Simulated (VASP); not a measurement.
# Ba3TaGa3Si2SO13 (P3) in VASP: relaxation of the atoms with PBE

Aim: the relaxation of the atoms of Ba3TaGa3Si2SO13 with PBE.

Everything below comes from runs of VASP 6.6.1. Logs are shortened: lines on timing, memory, paths and dates and some standing lists are left out, and cuts for length are marked.

### 1 The cell of the first run

Symmetry: P3, No. 143, trigonal system. Conventional cell: a = 8.515 Å, b = 8.515 Å, c = 5.192 Å, α = 90.00°, β = 90.00°, γ = 120.00°. Within 4.5 Å of Ba (site symmetry 1) lie 17 O at 2.66 to 4.42 Å and 1 S at 2.76 Å and 4 Si at 3.54 to 3.70 Å and 1 Ta at 3.68 Å and 6 Ga at 3.72 to 4.12 Å and 4 Ba at 4.37 Å. Within 2.6 Å of Ta (site symmetry 3) lie 6 O at 1.99 Å. Ga (site symmetry 1) has 4 O at 1.84 to 1.88 Å within 2.4 Å. Within 2.1 Å of Si (site symmetry 3) lie 1 S at 1.60 Å and 3 O at 1.66 Å. Within 2.1 Å of Si (site symmetry 3) lie 4 O at 1.60 to 1.66 Å. Within 2.1 Å of S (site symmetry 3) lie 1 Si at 1.60 Å. O (site symmetry 3) has 1 Si at 1.60 Å within 2.1 Å. Within 2.2 Å of O (site symmetry 1) lie 1 Si at 1.66 Å and 1 Ga at 1.88 Å.

### 2 Relaxation of the atoms, PBE

INCAR

```
SYSTEM = Ba3TaGa3Si2SO13
  PREC = Accurate
  ENCUT = 520
  EDIFF = 1E-6
  ISMEAR = -1
  SIGMA = 0.02
  LREAL = Auto
  LASPH = .TRUE.
  NELM = 80
  ALGO = Normal
  ISIF = 2
  LWAVE = .FALSE.
  LCHARG = .FALSE.
  GGA = PE
  IBRION = 2
  NSW = 80
  EDIFFG = -0.02
  KPAR = 4
```

KPOINTS

```
Automatic mesh
0
G
  3 3 4
  0 0 0
```

POSCAR

```
Ba3TaGa3Si2SO13
1.0
    8.5150000000      0.0000000000      0.0000000000
   -4.2575000000      7.3742063132      0.0000000000
    0.0000000000      0.0000000000      5.1920000000
Ba Ta Ga Si S O
3 1 3 2 1 13
Direct
    0.4320092207      0.0000000000      0.0000000000
    0.0000000000      0.4320092207      0.0000000000
    0.5679907793      0.5679907793      0.0000000000
    0.0000000000      0.0000000000      0.0000000000
    0.7456293529      0.0000000000      0.5000000000
    0.0000000000      0.7456293529      0.5000000000
    0.2543706471      0.2543706471      0.5000000000
    0.3333333333      0.6666666667      0.4778909481
    0.6666666667      0.3333333333      0.5221090519
    0.3333333333      0.6666666667      0.7866819213
    0.6666666667      0.3333333333      0.2133180787
    0.4735686029      0.2979654636      0.6516383113
    0.7020345364      0.1756031393      0.6516383113
    0.8243968607      0.5264313971      0.6516383113
    0.2979654636      0.4735686029      0.3483616887
    0.1756031393      0.7020345364      0.3483616887
    0.5264313971      0.8243968607      0.3483616887
    0.2186306324      0.1037481923      0.2260510393
    0.8962518077      0.1148824401      0.2260510393
    0.8851175599      0.7813693676      0.2260510393
    0.1037481923      0.2186306324      0.7739489607
    0.1148824401      0.8962518077      0.7739489607
    0.7813693676      0.8851175599      0.7739489607
```

Potentials or basis: VASP PAW PBE potentials, release 64 (Ba_sv, Ta_pv, Ga_d, Si, S, O).

On the command line:

```sh
> cat potpaw_PBE.64/Ba_sv/POTCAR potpaw_PBE.64/Ta_pv/POTCAR potpaw_PBE.64/Ga_d/POTCAR potpaw_PBE.64/Si/POTCAR potpaw_PBE.64/S/POTCAR potpaw_PBE.64/O/POTCAR > POTCAR
> mpirun -np 4 vasp_std > vasp.out
```

OUTCAR:

```text
SYSTEM = Ba3TaGa3Si2SO13
   PREC = Accurate
   ENCUT = 520
   EDIFF = 1E-6
   ISMEAR = -1
   LREAL = Auto
   LASPH = .TRUE.
   NELM = 80
   ISIF = 2
   GGA = PE
   IBRION = 2
   NSW = 80
   EDIFFG = -0.02

 ion  position               nearest neighbor table
   1  0.432  0.000  0.000-  18 2.66  22 2.66  13 2.71  17 2.71  10 2.76  11 2.76  16 2.99  12 2.99
                             8 3.54   9 3.54   4 3.68   8 3.70   9 3.70   5 3.72   5 3.72   3 4.37
   2  0.000  0.432  0.000-  19 2.66  21 2.66  16 2.71  14 2.71  11 2.76  10 2.76  13 2.99  15 2.99
                             9 3.54   8 3.54   4 3.68   9 3.70   8 3.70   6 3.72   6 3.72   1 4.37
   3  0.568  0.568  0.000-  23 2.66  20 2.66  12 2.71  15 2.71  11 2.76  10 2.76  17 2.99  14 2.99
                             9 3.54   8 3.54   4 3.68   9 3.70   8 3.70   7 3.72   7 3.72   1 4.37
   4  0.000  0.000  0.000-  20 1.99  21 1.99  19 1.99  23 1.99  22 1.99  18 1.99   2 3.68   3 3.68
                             1 3.68
   5  0.746  0.000  0.500-  23 1.84  19 1.84  13 1.88  17 1.88   1 3.72   1 3.72
   6  0.000  0.746  0.500-  22 1.84  20 1.84  14 1.88  16 1.88   2 3.72   2 3.72
   7  0.254  0.254  0.500-  18 1.84  21 1.84  15 1.88  12 1.88   3 3.72   3 3.72
   8  0.333  0.667  0.478-  10 1.60  16 1.66  17 1.66  15 1.66   1 3.54   2 3.54   3 3.54   1 3.70
                             2 3.70   3 3.70
   9  0.667  0.333  0.522-  11 1.60  13 1.66  14 1.66  12 1.66   2 3.54   1 3.54   3 3.54   2 3.70
                             1 3.70   3 3.70
  10  0.333  0.667  0.787-   8 1.60   1 2.76   2 2.76   3 2.76
  11  0.667  0.333  0.213-   9 1.60   2 2.76   1 2.76   3 2.76
  12  0.474  0.298  0.652-   9 1.66   7 1.88   3 2.71   1 2.99
  13  0.702  0.176  0.652-   9 1.66   5 1.88   1 2.71   2 2.99
  14  0.824  0.526  0.652-   9 1.66   6 1.88   2 2.71   3 2.99
  15  0.298  0.474  0.348-   8 1.66   7 1.88   3 2.71   2 2.99
  16  0.176  0.702  0.348-   8 1.66   6 1.88   2 2.71   1 2.99
  17  0.526  0.824  0.348-   8 1.66   5 1.88   1 2.71   3 2.99
  18  0.219  0.104  0.226-   7 1.84   4 1.99   1 2.66
  19  0.896  0.115  0.226-   5 1.84   4 1.99   2 2.66
  20  0.885  0.781  0.226-   6 1.84   4 1.99   3 2.66
  21  0.104  0.219  0.774-   7 1.84   4 1.99   2 2.66
  22  0.115  0.896  0.774-   6 1.84   4 1.99   1 2.66
  23  0.781  0.885  0.774-   5 1.84   4 1.99   3 2.66

  LATTYP: Found a hexagonal cell.
 ALAT       =     8.5150000000
 C/A-ratio  =     0.6097475044

  Lattice vectors:

 A1 = (   8.5150000000,   0.0000000000,   0.0000000000)
 A2 = (  -4.2575000000,   7.3742063132,   0.0000000000)
 A3 = (   0.0000000000,   0.0000000000,   5.1920000000)

Analysis of symmetry for initial positions (statically):
=====================================================================
 Subroutine PRICEL returns:
 Original cell was already a primitive cell.

 Routine SETGRP: Setting up the symmetry group for a
[... 173 lines left out ...]
   GGA     = PE    functional components
   LHFCALC =     F    Hartree Fock is set to
   AEXX    =    0.0000 exact exchange contribution
   IVDW    =     0    specifies the selected vdW correction
   LEPSILON=     F    determine dielectric tensor
   LRPA    =     F    only Hartree local field effects (RPA)
 conjugate gradient relaxation of ions
 non-spin polarized calculation
  energy-cutoff  :      520.00
  volume of cell :      326.01
 maximum number of plane-waves:      8820
   NGX = 31   NGY = 31   NGZ = 19

--------------------------------------- Ionic step        1  -------------------------------------------

 number of electron     172.0000024 magnetization

 Free energy of the ion-electron system (eV)
  ---------------------------------------------------
  ext. energy  EPLUGINS =         0.00000000
  ---------------------------------------------------
  free energy    TOTEN  =      -157.92047893 eV

  energy without entropy =     -157.92047893  energy(sigma->0) =     -157.92047893

------------------------ aborting loop because EDIFF is reached ----------------------------------------

  FORCE on cell =-STRESS in cart. coord.  units (eV):
  Direction    XX          YY          ZZ          XY          YZ          ZX
  --------------------------------------------------------------------------------------
  -------------------------------------------------------------------------------------
  Total       17.8948593     17.8948593     54.7665364     -0.0000002      0.0000000      0.0000000
  in kB       87.9436020     87.9436020    269.1480504     -0.0000010      0.0000000      0.0000000
  external PRESSURE =     148.3450848 kB  Pullay stress =       0.0000000 kB
[... 152 lines left out ...]
  FREE ENERGIE OF THE ION-ELECTRON SYSTEM (eV)
  ---------------------------------------------------
  free  energy   TOTEN  =      -161.2188111978 eV

  energy  without entropy=     -161.2188111977  energy(sigma->0) =     -161.21881120

[... ionic steps 4 to 32 ...]

--------------------------------------- Ionic step       33  -------------------------------------------

 number of electron     172.0000011 magnetization

------------------------ aborting loop because EDIFF is reached ----------------------------------------
[... 109 lines left out ...]
--------------------------------------- Ionic step       35  -------------------------------------------

 number of electron     172.0000012 magnetization

 Free energy of the ion-electron system (eV)
  ---------------------------------------------------
  ext. energy  EPLUGINS =         0.00000000
  ---------------------------------------------------
  free energy    TOTEN  =      -162.27913009 eV

  energy without entropy =     -162.27913009  energy(sigma->0) =     -162.27913009

 E-fermi :   3.4239     XC(G=0): -10.2681

 val. band max:        2.9233947054   @ k =   0.0000   0.0000   0.5000
 cond. band min:       5.9800633841   @ k =   0.0000   0.0000   0.0000
 fundamental gap:      3.0566686788
 Fermi energy:         3.4238748943

 k-point     1 :       0.0000    0.0000    0.0000
  band No.  band energies     occupation
      1     -31.5081      2.00000
      2     -31.5081      2.00000
      3     -31.4055      2.00000
      4     -22.1498      2.00000
      5     -22.0715      2.00000
      6     -22.0715      2.00000
[... 1100 lines left out ...]
     97       9.4962      0.00000
     98       9.6680      0.00000
 [bands above 98 left out]

------------------------ aborting loop because EDIFF is reached ----------------------------------------

  FORCE on cell =-STRESS in cart. coord.  units (eV):
  Direction    XX          YY          ZZ          XY          YZ          ZX
  --------------------------------------------------------------------------------------
  -------------------------------------------------------------------------------------
  Total       18.9425406     18.9425406     18.8556218      0.0000000      0.0000000     -0.0000000
  in kB       93.0923918     93.0923918     92.6652325      0.0000001      0.0000000     -0.0000000
  external PRESSURE =      92.9500054 kB  Pullay stress =       0.0000000 kB
[... 38 lines left out ...]
  FREE ENERGIE OF THE ION-ELECTRON SYSTEM (eV)
  ---------------------------------------------------
  free  energy   TOTEN  =      -162.2791300852 eV

  energy  without entropy=     -162.2791300852  energy(sigma->0) =     -162.27913009

 reached required accuracy - stopping structural energy minimisation
```

OSZICAR:

```text
N       E                     dE             d eps       ncg     rms          rms(c)
DAV:   1     0.255521322306E+04    0.25552E+04   -0.75275E+04  2551   0.209E+03
DAV:   2     0.369536673055E+03   -0.21857E+04   -0.20561E+04  2610   0.663E+02
[... 326 lines left out ...]
       N       E                     dE             d eps       ncg     rms          rms(c)
DAV:   1    -0.162279057656E+03   -0.13256E-04   -0.26666E-02  2280   0.549E-01    0.327E-02
DAV:   2    -0.162279134847E+03   -0.77191E-04   -0.83106E-04  3244   0.109E-01    0.157E-02
DAV:   3    -0.162279131845E+03    0.30022E-05   -0.17216E-05  2878   0.164E-02    0.100E-02
DAV:   4    -0.162279129910E+03    0.19355E-05   -0.80582E-06  2516   0.130E-02    0.259E-03
DAV:   5    -0.162279130085E+03   -0.17549E-06   -0.24091E-06  1748   0.620E-03
  35 F= -.16227913E+03 E0= -.16227913E+03  d E =-.853808E-04
```

It took 28 min on 4 MPI ranks of Intel Xeon 6975P-C (Granite Rapids), shared host; peak memory 0.66 GiB.

Results:

```yaml
Free_energy: -162.2791 eV
Pressure_after_relaxing: 9.3 GPa
Largest_force_after_relaxing: 0.017 eV/Å
Band_gap_on_the_k_mesh: 3.06 eV (least direct gap 3.37 eV)
```

Forces on the atoms (eV/Å):
```
Ba  -0.007 -0.007  0.004
Ba   0.010 -0.003  0.004
Ba  -0.003  0.010  0.004
Ta   0.000  0.000 -0.006
Ga   0.008  0.009  0.000
Ga  -0.011  0.002  0.000
Ga   0.004 -0.011  0.000
Si   0.000  0.000 -0.008
Si   0.000  0.000 -0.005
S    0.000  0.000  0.012
O    0.000  0.000 -0.008
O    0.000 -0.005 -0.007
O    0.004  0.002 -0.007
O   -0.004  0.003 -0.007
O   -0.004 -0.004 -0.002
O   -0.001  0.005 -0.002
O    0.005 -0.001 -0.002
O   -0.004  0.009  0.008
O   -0.005 -0.008  0.008
O    0.010 -0.001  0.008
O   -0.011 -0.012  0.002
O   -0.005  0.016  0.002
O    0.016 -0.004  0.002
```

Final structure:
```
CELL_PARAMETERS angstrom
8.51500 0.00000 0.00000
-4.25750 7.37421 0.00000
0.00000 0.00000 5.19200
ATOMIC_POSITIONS crystal
Ba 0.43379 0.02338 0.01735
Ba 0.97662 0.41041 0.01735
Ba 0.58959 0.56621 0.01735
Ta 0.00000 0.00000 0.00204
Ga 0.73885 0.99100 0.50446
Ga 0.00900 0.74785 0.50446
Ga 0.25215 0.26115 0.50446
Si 0.33333 0.66667 0.42838
Si 0.66667 0.33333 0.53203
S 0.33333 0.66667 0.81468
O 0.66667 0.33333 0.22442
O 0.47468 0.30516 0.65352
O 0.69484 0.16952 0.65352
O 0.83048 0.52532 0.65352
O 0.29030 0.46742 0.31888
O 0.17711 0.70970 0.31888
O 0.53258 0.82289 0.31888
O 0.21628 0.10996 0.23174
O 0.89004 0.10632 0.23174
O 0.89368 0.78372 0.23174
O 0.09781 0.21689 0.77355
O 0.11908 0.90219 0.77355
O 0.78311 0.88092 0.77355
```

Caveat: spin-orbit coupling is left out, which moves the levels of the heavy elements. A k mesh can miss the band edges.
